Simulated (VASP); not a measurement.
# CrSeS: single point with PBE

Slab: CrSeS, a slab with vacuum.

```
CELL_PARAMETERS angstrom
3.12455 0.00000 0.00000
-1.56227 2.70594 0.00000
0.00000 0.00000 30.25767
ATOMIC_POSITIONS crystal
Cr 0.33333 0.66667 0.29941
S 0.66667 0.33333 0.34617
Se 0.66667 0.33333 0.24676
```

| Property | Result |
| --- | --- |
| Program | VASP 6.6.1 |
| Task | single point |
| Functional | PBE |
| Potentials or basis | VASP PAW PBE potentials, release 64 (Cr_pv, S, Se) |
| Cutoff | 520 eV |
| k mesh | 12 × 12 × 1 |
| Occupations | gaussian, width 0.01 eV |
| Spin | no spin polarisation |
| Dipole correction | yes |
| Further INCAR settings | ALGO = Normal; EDIFF = 1e-07; NBANDS = 19 |

```yaml
Largest_force: 0.331 eV/Å
Band_gap_on_the_k_mesh: 0.78 eV, indirect (least direct gap 0.84 eV)
```

Forces on the atoms (eV/Å):
```
Cr   0.000  0.000  0.102
S    0.000  0.000  0.229
Se   0.000  0.000 -0.331
```

Levels at points of the mesh, in eV from the valence-band top:
| k point | band 10 | band 11 | band 12 | band 13 | band 14 | band 15 |
| --- | --- | --- | --- | --- | --- | --- |
| (0.00, 0.00, 0.00) | -0.98 | -0.98 | 0.00 | 2.70 | 2.70 | 3.13 |
| (0.50, 0.00, 0.00) | -1.61 | -0.84 | -0.68 | 1.06 | 1.32 | 3.03 |

It took 2.3 min on 1 thread of Intel(R) Xeon(R) Platinum 8375C CPU @ 2.90GHz (Ice Lake) (shared host), peak memory 0.43 GiB.

Spin polarisation is off, so any magnetic state and its effect on volume and gap are missing.
